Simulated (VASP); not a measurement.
# Ti24O47 (a cell with a defect) in VASP: a series of runs

The runs below take Ti24O47 (a cell with a defect) through single point, with PBEsol.

All numbers are computed with VASP 6.6.1; they aren't measurements. Logs are shortened: lines on timing, memory, paths and dates and some standing lists are left out, and cuts for length are marked.

## 1. The cell of the first run

The cell holds a defect, 71 atoms: a = 9.183 Å, b = 9.183 Å, c = 8.817 Å, α = 90.00°, β = 90.00°, γ = 90.00°.

## 2. Single point, PBEsol

INCAR

```
PREC = Accurate
ENCUT = 520
EDIFF = 1E-6
ISMEAR = -1
SIGMA = 0.05
LREAL = Auto
LASPH = True
NELM = 120
ALGO = Normal
ISIF = 2
LWAVE = False
LCHARG = False
GGA = PS
NBANDS = 326
GGA_COMPAT = False
```

KPOINTS

```
Automatic mesh
0
Gamma
  1 1 1
```

POSCAR

```
Ti24O47
1.0
    9.1828280000      0.0000000000      0.0000000000
    0.0000000000      9.1828280000      0.0000000000
    0.0000000000      0.0000000000      8.8166120000
Ti O
24 47
Direct
    0.0012900000      0.9996700000      0.9997200000
    0.9983000000      0.9984900000      0.3228000000
    0.9995200000      0.9992900000      0.6764600000
    0.0005200000      0.4976000000      0.9985800000
    0.9987000000      0.5003600000      0.3323000000
    0.0003300000      0.4991300000      0.6650100000
    0.5008000000      0.9966500000      0.0000100000
    0.4982800000      0.0006300000      0.3334800000
    0.5005000000      0.9993500000      0.6662800000
    0.5121400000      0.5106300000      0.9997200000
    0.4936600000      0.4939200000      0.3022900000
    0.4919100000      0.4920400000      0.6975100000
    0.2511100000      0.2505300000      0.1627200000
    0.2438900000      0.2447800000      0.4982600000
    0.2515500000      0.2480500000      0.8355500000
    0.2474500000      0.7503500000      0.1658900000
    0.2329600000      0.7679200000      0.4994400000
    0.2479300000      0.7506100000      0.8328100000
    0.7507800000      0.2465800000      0.1659100000
    0.7683300000      0.2328600000      0.4995500000
    0.7516200000      0.2471800000      0.8332700000
    0.7556400000      0.7546300000      0.1697000000
    0.7411400000      0.7422800000      0.5006000000
    0.7569600000      0.7536000000      0.8299800000
    0.1507300000      0.1498000000      0.9997900000
    0.1505400000      0.1501300000      0.3333100000
    0.1503200000      0.1498700000      0.6658100000
    0.1525600000      0.6518900000      0.9993900000
    0.1607600000      0.6460400000      0.3378200000
    0.1611600000      0.6456700000      0.6612900000
    0.6523700000      0.1523000000      0.9992400000
    0.6467900000      0.1600200000      0.3380900000
    0.6467000000      0.1602000000      0.6613400000
    0.6561200000      0.6549500000      0.0001600000
    0.6542300000      0.6538400000      0.3260700000
    0.6541000000      0.6541800000      0.6731800000
    0.3464800000      0.3457600000      0.9991800000
    0.3461600000      0.3461000000      0.3306900000
    0.3458200000      0.3458800000      0.6693500000
    0.3480000000      0.8468900000      0.9997600000
    0.3534300000      0.8397700000      0.3372700000
    0.3534600000      0.8397100000      0.6620700000
    0.8468600000      0.3479600000      0.0000000000
    0.8402400000      0.3530800000      0.3371000000
    0.8402600000      0.3530400000      0.6620700000
    0.8514700000      0.8513000000      0.9996500000
    0.8494700000      0.8494200000      0.3352100000
    0.8493500000      0.8489200000      0.6642200000
    0.0954800000      0.3999200000      0.1673300000
    0.0953600000      0.3985800000      0.4998100000
    0.0953200000      0.3995700000      0.8320300000
    0.1014300000      0.9004200000      0.1683400000
    0.0969200000      0.9041400000      0.4997200000
    0.0995300000      0.8983400000      0.8309400000
    0.5997700000      0.3967800000      0.1604100000
    0.6023600000      0.3991600000      0.8392900000
    0.6005400000      0.9052700000      0.1668400000
    0.6003100000      0.9033300000      0.4994800000
    0.6002800000      0.9048000000      0.8327800000
    0.4005600000      0.0952500000      0.1671800000
    0.3990500000      0.0951700000      0.5000400000
    0.4002300000      0.0946800000      0.8319300000
    0.3976000000      0.5997300000      0.1590200000
    0.5052600000      0.5051600000      0.5001800000
    0.3998700000      0.6020000000      0.8406400000
    0.9011100000      0.1010700000      0.1672200000
    0.9045500000      0.0966700000      0.4998900000
    0.8992300000      0.0991700000      0.8317800000
    0.9059200000      0.6003400000      0.1667200000
    0.9037100000      0.6000400000      0.4997000000
    0.9056500000      0.5998200000      0.8327500000
```

Potentials or basis: VASP PAW PBE potentials, release 64 (Ti_sv, O).

Command:

```sh
$ cat potpaw_PBE.64/Ti_sv/POTCAR potpaw_PBE.64/O/POTCAR > POTCAR
$ mpirun -np 1 vasp_gam > vasp.out
```

OUTCAR:

```text
PREC = Accurate
   ENCUT = 520
   EDIFF = 1E-6
   ISMEAR = -1
   LREAL = Auto
   LASPH = True
   NELM = 120
   ISIF = 2
   GGA = PS

 ion  position               nearest neighbor table
   1  0.001  1.000  1.000-  46 1.94  25 1.95  52 1.97  54 1.97  66 1.97  68 1.98   2 2.85   3 2.85

   2  0.998  0.998  0.323-  52 1.89  66 1.89  47 1.94  26 1.98  67 2.00  53 2.00   1 2.85
   3  1.000  0.999  0.676-  54 1.89  68 1.89  48 1.95  27 1.96  67 2.00  53 2.00   1 2.85
   4  0.001  0.498  0.999-  51 1.93  71 1.94  49 1.94  69 1.96  43 1.97  28 1.99
   5  0.999  0.500  0.332-  69 1.92  49 1.94  70 1.94  50 1.96  44 1.99  29 2.00
   6  0.000  0.499  0.665-  50 1.93  51 1.94  70 1.94  71 1.95  45 1.99  30 2.00
   7  0.501  0.997  0.000-  57 1.93  59 1.93  60 1.96  62 1.96  40 1.96  31 2.00
   8  0.498  0.001  0.333-  60 1.93  61 1.93  57 1.95  58 1.95  41 1.99  32 2.00
   9  0.501  0.999  0.666-  62 1.94  59 1.94  58 1.94  61 1.95  42 1.99  33 2.00
  10  0.512  0.511  1.000-  34 1.87  65 1.93  56 1.93  55 1.94  63 1.94  37 2.15  12 2.68  11 2.68

  11  0.494  0.494  0.302-  64 1.75  55 1.82  63 1.82  38 1.93  35 2.09  10 2.68
  12  0.492  0.492  0.698-  64 1.75  56 1.82  65 1.82  39 1.91  36 2.12  10 2.68
  13  0.251  0.251  0.163-  37 1.90  38 1.93  25 1.94  60 1.98  49 1.98  26 1.99  15 2.88
  14  0.244  0.245  0.498-  26 1.90  27 1.92  50 1.96  61 1.98  38 1.98  39 2.00
  15  0.252  0.248  0.836-  37 1.91  39 1.92  25 1.94  62 1.96  27 1.98  51 2.00  13 2.88
  16  0.247  0.750  0.166-  52 1.92  28 1.93  40 1.95  63 1.95  29 1.96  41 1.98
  17  0.233  0.768  0.499-  53 1.77  41 1.92  42 1.93  29 1.93  30 1.93
  18  0.248  0.751  0.833-  54 1.92  28 1.94  40 1.95  65 1.95  30 1.96  42 1.97
  19  0.751  0.247  0.166-  66 1.92  31 1.93  43 1.95  55 1.96  32 1.96  44 1.98
  20  0.768  0.233  0.500-  67 1.77  44 1.93  45 1.93  32 1.93  33 1.93
  21  0.752  0.247  0.833-  68 1.92  31 1.93  43 1.94  56 1.96  33 1.97  45 1.97
  22  0.756  0.755  0.170-  35 1.90  47 1.91  46 1.95  34 1.98  69 1.98  57 1.99
  23  0.741  0.742  0.501-  36 1.90  35 1.91  58 1.96  70 1.98  48 2.01  47 2.02  24 2.91
  24  0.757  0.754  0.830-  48 1.90  36 1.91  46 1.95  71 1.96  34 1.98  59 2.00  23 2.91
  25  0.151  0.150  1.000-  15 1.94  13 1.94   1 1.95
  26  0.151  0.150  0.333-  14 1.90   2 1.98  13 1.99
  27  0.150  0.150  0.666-  14 1.92   3 1.96  15 1.98
  28  0.153  0.652  0.999-  16 1.93  18 1.94   4 1.99
  29  0.161  0.646  0.338-  17 1.93  16 1.96   5 2.00
  30  0.161  0.646  0.661-  17 1.93  18 1.96   6 2.00
[... 31 lines left out ...]
  62  0.400  0.095  0.832-   9 1.94  15 1.96   7 1.96
  63  0.398  0.600  0.159-  11 1.82  10 1.94  16 1.95
  64  0.505  0.505  0.500-  12 1.75  11 1.75
  65  0.400  0.602  0.841-  12 1.82  10 1.93  18 1.95
  66  0.901  0.101  0.167-   2 1.89  19 1.92   1 1.97
  67  0.905  0.097  0.500-  20 1.77   3 2.00   2 2.00
  68  0.899  0.099  0.832-   3 1.89  21 1.92   1 1.98
  69  0.906  0.600  0.167-   5 1.92   4 1.96  22 1.98
  70  0.904  0.600  0.500-   6 1.94   5 1.94  23 1.98
  71  0.906  0.600  0.833-   4 1.94   6 1.95  24 1.96

  LATTYP: Found a simple tetragonal cell.
 ALAT       =     9.1828280000
 C/A-ratio  =     0.9601194752

  Lattice vectors:

 A1 = (   9.1828280000,   0.0000000000,   0.0000000000)
 A2 = (   0.0000000000,   9.1828280000,   0.0000000000)
 A3 = (   0.0000000000,   0.0000000000,   8.8166120000)

Analysis of symmetry for initial positions (statically):
=====================================================================
 Subroutine PRICEL returns:
 Original cell was already a primitive cell.

 Routine SETGRP: Setting up the symmetry group for a
 simple tetragonal supercell.

 Subroutine GETGRP returns: Found  1 space group operations
 (whereof  1 operations were pure point group operations)
 out of a pool of 16 trial point group operations.

The static configuration has the point symmetry C_1 .

Analysis of symmetry for dynamics (positions and initial velocities):
=====================================================================
[... 47 lines left out ...]
   TEBEG  =    0.0;   TEEND  =   0.0 temperature during run
   PSTRESS=    0.0 pullay stress
   NELECT =     570.0000    total number of electrons
   NUPDOWN=      -1.0000    fix difference up-down
   EMIN   =  10.00;   EMAX   =-10.00  energy-range for DOS
   EFERMI =   0.00;   METHOD = LEGACY
   ISMEAR =    -1;   SIGMA  =   0.05  broadening in eV -4-tet -1-fermi 0-gaus
   EFERMI_NEDOS =   21; number of points for ismear=-14 and -15
   IALGO  =     38    algorithm
   IMIX   =      4    mixing-type and parameters
     AMIX     =   0.40;   BMIX     =  1.00
     AMIX_MAG =   1.60;   BMIX_MAG =  1.00
  volume/ion in A,a.u.               =      10.47        70.66
  Fermi-wavevector in a.u.,A,eV,Ry     =   1.498356  2.831482 30.546027  2.245070
  Thomas-Fermi vector in A             =   2.610125
   LORBIT       =      0    0 simple, 1 ext, 2 COOP (PROOUT), +10 PAW based schemes
   GGA     = PS    functional components
   LHFCALC =     F    Hartree Fock is set to
   AEXX    =    0.0000 exact exchange contribution
   IVDW    =     0    specifies the selected vdW correction
   LEPSILON=     F    determine dielectric tensor
   LRPA    =     F    only Hartree local field effects (RPA)
 non-spin polarized calculation
  energy-cutoff  :      520.00
  volume of cell :      743.45
 maximum number of plane-waves:      9999
 NGX is ok and might be reduce to    70

 number of electron     569.9999994 magnetization

 Free energy of the ion-electron system (eV)
  ---------------------------------------------------
  ext. energy  EPLUGINS =         0.00000000
  ---------------------------------------------------
  free energy    TOTEN  =      -661.76840853 eV

  energy without entropy =     -661.60221546  energy(sigma->0) =     -661.68531199

 E-fermi :   6.6793     XC(G=0): -11.6396

 val. band max:        6.6540188279   @ k =   0.0000   0.0000   0.0000
 cond. band min:       6.7367438863   @ k =   0.0000   0.0000   0.0000
 fundamental gap:      0.0827250584
 Fermi energy:         6.6793038467

 k-point     1 :       0.0000    0.0000    0.0000
  band No.  band energies     occupation
      1     -51.7755      2.00000
      2     -51.7749      2.00000
      3     -51.7616      2.00000
      4     -51.7508      2.00000
      5     -51.7504      2.00000
      6     -51.7417      2.00000
[... 289 lines left out ...]
    296       7.1874      0.00008
    297       7.1979      0.00006
 [bands above 297 left out]

------------------------ aborting loop because EDIFF is reached ----------------------------------------

  FORCE on cell =-STRESS in cart. coord.  units (eV):
  Direction    XX          YY          ZZ          XY          YZ          ZX
  --------------------------------------------------------------------------------------
  -------------------------------------------------------------------------------------
  Total       16.1845279     16.0498901     29.4772015    -10.1532478     -0.0599846     -0.0037713
  in kB       34.8783547     34.5882044     63.5246387    -21.8806862     -0.1292694     -0.0081274
  external PRESSURE =      44.3303993 kB  Pullay stress =       0.0000000 kB

 VOLUME and BASIS-vectors are now :
 -----------------------------------------------------------------------------
  energy-cutoff  :      520.00
  volume of cell :      743.45
      direct lattice vectors                 reciprocal lattice vectors
     9.182828000  0.000000000  0.000000000     0.108898914  0.000000000  0.000000000
     0.000000000  9.182828000  0.000000000     0.000000000  0.108898914  0.000000000
     0.000000000  0.000000000  8.816612000     0.000000000  0.000000000  0.113422253

 POSITION                                       TOTAL-FORCE (eV/Angst)
 -----------------------------------------------------------------------------------
      0.01185      9.17980      8.81414        -0.017140      0.011379     -0.013521
      9.16722      9.16896      2.84600         0.047899      0.042091      0.202852
      9.17842      9.17631      5.96409        -0.009501     -0.004101     -0.186096
      0.00478      4.56938      8.80409        -0.010487     -0.009619      0.006727
      9.17089      4.59472      2.92976         0.003587     -0.013199     -0.004287
      0.00303      4.58342      5.86314        -0.005972     -0.000542      0.016449
[... 63 lines left out ...]
      8.29861      5.51006      4.40566        -0.074515      0.091920      0.004318
      8.31643      5.50804      7.34203        -0.072184      0.097611     -0.010759
 -----------------------------------------------------------------------------------
    total drift:                               -0.008367      0.026260     -0.016803

  FREE ENERGIE OF THE ION-ELECTRON SYSTEM (eV)
  ---------------------------------------------------
  free  energy   TOTEN  =      -661.7684085334 eV

  energy  without entropy=     -661.6022154550  energy(sigma->0) =     -661.68531199
```

Run time: 14 min. Hardware: 1 thread of Oxide Virtual Turin-like, shared host; peak memory 0.66 GiB.

Results:

```yaml
Free_energy: -661.7684 eV
Pressure: 4.4 GPa
Largest_force: 0.223 eV/Å
```

Forces on the atoms (eV/Å):
```
Ti  -0.017  0.011 -0.014
Ti   0.048  0.042  0.203
Ti  -0.010 -0.004 -0.186
Ti  -0.010 -0.010  0.007
Ti   0.004 -0.013 -0.004
Ti  -0.006 -0.001  0.016
Ti  -0.036  0.011 -0.016
Ti   0.007  0.007 -0.018
Ti  -0.008 -0.001  0.022
Ti   0.018  0.034  0.010
Ti  -0.045 -0.041  0.214
Ti  -0.013 -0.001 -0.176
Ti   0.005  0.004  0.008
Ti   0.019  0.017 -0.020
Ti   0.004 -0.010  0.036
Ti  -0.038  0.016 -0.043
Ti   0.020 -0.004  0.014
Ti  -0.010  0.024  0.037
Ti   0.025 -0.019 -0.040
Ti   0.003  0.015  0.012
Ti   0.022 -0.011  0.030
Ti   0.065  0.060  0.042
Ti  -0.036 -0.045  0.037
Ti   0.049  0.036 -0.101
O   -0.105 -0.090 -0.022
O   -0.077 -0.074  0.017
O   -0.084 -0.086  0.016
O   -0.047 -0.063  0.017
O    0.006 -0.053  0.011
O    0.027 -0.061  0.005
O   -0.079 -0.055  0.020
O   -0.063  0.003 -0.005
O   -0.075  0.021  0.011
O   -0.095 -0.095  0.022
O   -0.087 -0.079 -0.039
O   -0.050 -0.050  0.031
O    0.061  0.059 -0.021
O    0.073  0.075  0.030
O    0.079  0.079 -0.024
O    0.073  0.062  0.006
O    0.083 -0.036 -0.027
O    0.056 -0.018  0.000
O    0.062  0.072 -0.003
O   -0.036  0.074 -0.018
O   -0.009  0.059  0.007
O    0.041  0.038  0.044
O    0.081  0.077  0.018
O    0.071  0.075 -0.054
O    0.083 -0.077  0.020
O    0.070 -0.084 -0.021
O    0.069 -0.071 -0.023
O   -0.157  0.068 -0.048
O   -0.104  0.075 -0.014
O   -0.070  0.154  0.060
O    0.020  0.080 -0.142
O   -0.084  0.001  0.118
O    0.090 -0.081  0.024
O    0.084 -0.076 -0.002
O    0.105 -0.072 -0.012
O   -0.075  0.075  0.013
O   -0.091  0.071 -0.009
O   -0.060  0.077 -0.011
O    0.086  0.003 -0.103
O   -0.040 -0.038 -0.034
O    0.008 -0.090  0.085
O    0.077 -0.168 -0.003
O    0.073 -0.094 -0.021
O    0.175 -0.091  0.025
O   -0.080  0.093 -0.005
O   -0.075  0.092  0.004
O   -0.072  0.098 -0.011
```

Stress tensor (GPa, compression positive):
```
 3.49 -2.19  0.00
-2.19  3.46 -0.01
 0.00 -0.01  6.35
```

Caveat: the k points lie up to 0.71 Å⁻¹ apart; the PAW data sets were made with another functional, which shifts forces and pressure a little.

(Part 1 of 2 ends here.)
